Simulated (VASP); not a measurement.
# AlAs (F-43m) in VASP: further runs, part 2 of 2

VASP 6.6.1. Earlier steps stand in the parts before.

## Step 3: Single point, PBE

This run uses another cell than the first one, of 22.67 Å³/atom, 0.943 times its volume.

INCAR reads:

```
SYSTEM = AlAs
PREC     = Accurate       ! precision mode
ENCUT    = 500            ! plane-wave cutoff, eV
EDIFF    = 1E-6           ! SCF threshold, eV
ISMEAR   = -1             ! smearing method
SIGMA    = 0.03           ! smearing width, eV
LREAL    = .FALSE.        ! projectors in reciprocal space
LASPH    = .TRUE.         ! aspherical terms in the spheres
NELM     = 120            ! most SCF steps
ALGO     = Normal         ! electronic algorithm
ISIF     = 2              ! what is computed and relaxed
LWAVE    = .FALSE.        ! write WAVECAR
LCHARG   = .TRUE.         ! write CHGCAR
GGA      = PE             ! functional
LELF     = .TRUE.         ! ELF
LVHAR    = .TRUE.       
NBANDS   = 11             ! bands
GGA_COMPAT= .FALSE.
```

KPOINTS reads:

```
Automatic mesh
0
G
  6 6 6
  0 0 0
```

POSCAR reads:

```
AlAs
1.0
    0.0000000000      2.8304000000      2.8304000000
    2.8304000000      0.0000000000      2.8304000000
    2.8304000000      2.8304000000      0.0000000000
As Al
1 1
Direct
    0.7500000000      0.7500000000      0.7500000000
    0.0000000000      0.0000000000      0.0000000000
```

Potentials or basis: VASP PAW PBE potentials, release 64 (As, Al).

On the command line:

```
cat potpaw_PBE.64/As/POTCAR potpaw_PBE.64/Al/POTCAR > POTCAR
mpirun -np 1 vasp_std > vasp.out
```

OUTCAR:

```text
SYSTEM = AlAs
   PREC = Accurate
   ENCUT = 500
   EDIFF = 1E-6
   ISMEAR = -1
   LREAL = .FALSE.
   LASPH = .TRUE.
   NELM = 120
   ISIF = 2
   GGA = PE

 ion  position               nearest neighbor table
   1  0.750  0.750  0.750-   2 2.45   2 2.45   2 2.45   2 2.45
   2  0.000  0.000  0.000-   1 2.45   1 2.45   1 2.45   1 2.45

  LATTYP: Found a face centered cubic cell.
 ALAT       =     5.6608000000

  Lattice vectors:

[... 399 lines left out ...]

------------------------ aborting loop because EDIFF is reached ----------------------------------------

  FORCE on cell =-STRESS in cart. coord.  units (eV):
  Direction    XX          YY          ZZ          XY          YZ          ZX
  --------------------------------------------------------------------------------------
  -------------------------------------------------------------------------------------
  Total        0.7896459      0.7896459      0.7896459      0.0000000      0.0000000      0.0000000
  in kB       27.8977732     27.8977732     27.8977732      0.0000000      0.0000000      0.0000000
  external PRESSURE =      27.8977732 kB  Pullay stress =       0.0000000 kB

 VOLUME and BASIS-vectors are now :
 -----------------------------------------------------------------------------
  energy-cutoff  :      500.00
  volume of cell :       45.35
      direct lattice vectors                 reciprocal lattice vectors
     0.000000000  2.830400000  2.830400000    -0.176653477  0.176653477  0.176653477
     2.830400000  0.000000000  2.830400000     0.176653477 -0.176653477  0.176653477
     2.830400000  2.830400000  0.000000000     0.176653477  0.176653477 -0.176653477

 POSITION                                       TOTAL-FORCE (eV/Angst)
 -----------------------------------------------------------------------------------
      4.24560      4.24560      4.24560        -0.000000     -0.000000     -0.000000
      0.00000      0.00000      0.00000         0.000000      0.000000      0.000000
 -----------------------------------------------------------------------------------
    total drift:                                0.000000      0.000000      0.000000

  FREE ENERGIE OF THE ION-ELECTRON SYSTEM (eV)
  ---------------------------------------------------
  free  energy   TOTEN  =        -9.3628967853 eV

  energy  without entropy=       -9.3628967853  energy(sigma->0) =       -9.36289679
```

OSZICAR:

```text
N       E                     dE             d eps       ncg     rms          rms(c)
DAV:   1     0.139135595932E+02    0.13914E+02   -0.27604E+03   352   0.509E+02
DAV:   2    -0.866996070521E+01   -0.22584E+02   -0.21860E+02   445   0.917E+01
DAV:   3    -0.958227652679E+01   -0.91232E+00   -0.91068E+00   465   0.176E+01
DAV:   4    -0.958864904309E+01   -0.63725E-02   -0.63721E-02   403   0.178E+00
DAV:   5    -0.958876648064E+01   -0.11744E-03   -0.11744E-03   426   0.239E-01    0.323E+00
DAV:   6    -0.939607831456E+01    0.19269E+00   -0.33636E-01   379   0.211E+00    0.188E+00
DAV:   7    -0.936200174517E+01    0.34077E-01   -0.17086E-01   397   0.163E+00    0.682E-01
DAV:   8    -0.936264165039E+01   -0.63991E-03   -0.11314E-02   388   0.501E-01    0.108E-01
DAV:   9    -0.936275939041E+01   -0.11774E-03   -0.40687E-04   424   0.116E-01    0.611E-02
DAV:  10    -0.936289311772E+01   -0.13373E-03   -0.17839E-04   381   0.713E-02    0.689E-03
DAV:  11    -0.936289688873E+01   -0.37710E-05   -0.19713E-05   426   0.192E-02    0.603E-03
DAV:  12    -0.936289678530E+01    0.10343E-06   -0.19584E-06   385   0.677E-03
   1 F= -.93628968E+01 E0= -.93628968E+01  d E =-.679870E-11
```

stdout:

```text
POSCAR found type information on POSCAR AsAl
 POSCAR found :  2 types and       2 ions
 scaLAPACK will be used
 LDA part: xc-table for (Slater+PW92), standard interpolation
 POSCAR, INCAR and KPOINTS ok, starting setup
 FFT: planning ... GRIDC
 FFT: planning ... GRID_SOFT
 FFT: planning ... GRID
 WAVECAR not read
 entering main loop
```

Run time: 15 s. Hardware: 1 thread of AMD EPYC 7R43 (Zen 3), shared host; peak memory 0.12 GiB.

What came out:

* Free energy: -9.3629 eV
* Pressure: 2.8 GPa
* Band gap on the k mesh: 1.43 eV, indirect (least direct gap 2.06 eV)

A k mesh can miss the band edges. As with any semilocal functional, this PBE gap is likely too small.

## Step 4: Single point, PBE

This run uses another cell than the first one, of 22.67 Å³/atom, 0.943 times its volume.

INCAR reads:

```
PREC = Accurate ; ENCUT = 500
EDIFF = 1E-6 ; ISMEAR = 0
SIGMA = 0.020999999999999998 ; LREAL = False
LASPH = True ; NELM = 120
ALGO = Normal ; ISIF = 2
LWAVE = False ; LCHARG = True
GGA = PE ; LELF = True
LVHAR = True ; NBANDS = 11
GGA_COMPAT = False
```

KPOINTS reads:

```
Automatic mesh
0
Gamma
  8 8 8
```

POSCAR is that of step 3.

On the command line:

```
cat potpaw_PBE.64/As/POTCAR potpaw_PBE.64/Al/POTCAR > POTCAR
mpirun -np 1 vasp_std > vasp.out
```

Run time: 20 s. Hardware: 1 thread of AMD EPYC 7R43 (Zen 3), shared host; peak memory 0.13 GiB.

Results (log left out):

| Quantity | Value |
| --- | --- |
| Free energy | -9.3734 eV |
| Pressure | 2.8 GPa |
| Band gap on the k mesh | 1.43 eV, indirect (least direct gap 2.06 eV) |

Levels at points of the mesh, in eV from the valence-band top:
| k point | band 1 | band 2 | band 3 | band 4 | band 5 | band 6 | band 7 | band 8 |
| --- | --- | --- | --- | --- | --- | --- | --- | --- |
| (0.00, 0.00, 0.00) | -11.86 | 0.00 | 0.00 | 0.00 | 2.06 | 4.29 | 4.29 | 4.29 |
| (0.50, 0.00, 0.00) | -10.44 | -5.57 | -0.83 | -0.83 | 2.14 | 4.68 | 4.68 | 7.75 |
| (0.50, 0.50, 0.00) | -9.89 | -5.43 | -2.17 | -2.17 | 1.43 | 2.29 | 10.34 | 10.34 |

## Step 5: The runs side by side

```tsv
level	cell	k mesh	smearing	gap on the mesh (eV)	pressure (GPa)
PBE exchange alone	a = 4.081 Å, angles 60.0°, 2 atoms	8 × 8 × 8	fermi-dirac 0.05 eV	1.69	6.0
PBE	a = 4.003 Å, angles 60.0°, 2 atoms	6 × 6 × 6	fermi-dirac 0.03 eV	1.43	2.8
PBE	a = 4.003 Å, angles 60.0°, 2 atoms	8 × 8 × 8	gaussian 0.021 eV	1.43	2.8
```

Alike in all rows: task single point; potentials or basis VASP PAW PBE potentials, release 64 (As, Al); no spin polarisation; cutoff (eV) 500.

Total energies depend on the potentials used, so only differences within one code and one set of settings carry meaning.
